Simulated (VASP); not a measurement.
Wanted: the native input for a VASP 6.6.1 run.

| Item | Value |
| --- | --- |
| Task | single point |
| Functional | PBEsol |
| Potentials or basis | VASP PAW PBE potentials, release 64 (Li_sv, Mg) |
| Cutoff | 520 eV |
| k mesh | 4 × 4 × 4 |
| Occupations | methfessel-paxton, width 0.05 eV |
| Spin | no spin polarisation |
| Dipole correction | no |
| Further INCAR settings | ALGO = Normal; EDIFF = 1e-06; NBANDS = 12 |

The structure of LiMg3 lies in POSCAR:

```
LiMg3
1.0
    4.4184095643      0.0000000000      0.0000000000
    0.0000000000      4.4184095643      0.0000000000
    0.0000000000      0.0000000000      4.4184095643
Li Mg
1 3
Direct
    0.9814300000      0.0257800000      0.0261400000
    0.5090600000      0.5052300000      0.0105000000
    0.4875800000      0.9828400000      0.5320500000
    0.9893200000      0.4533000000      0.4869700000
```

One way to write it, as run:

INCAR

```
PREC = Accurate
ENCUT = 520
EDIFF = 1E-6
ISMEAR = 1
SIGMA = 0.05
LREAL = F
LASPH = T
NELM = 100
ALGO = Normal
ISIF = 2
LWAVE = F
LCHARG = F
GGA = PS
NBANDS = 12
```

KPOINTS

```
regular mesh
0
Gamma
  4 4 4
```

Potentials or basis: VASP PAW PBE potentials, release 64 (Li_sv, Mg).

Launch:

```bash
$ cat potpaw_PBE.64/Li_sv/POTCAR potpaw_PBE.64/Mg/POTCAR > POTCAR
$ mpirun -np 1 vasp_std > vasp.out
```

Results of the run:

```
Largest force : 0.627 eV/Å
```

Caveat: the PAW data sets were made with another functional, which shifts forces and pressure a little.

Run time: 30 s on 1 thread of Intel(R) Xeon(R) Platinum 8375C CPU @ 2.90GHz (Ice Lake) (shared host), peak memory 0.21 GiB.
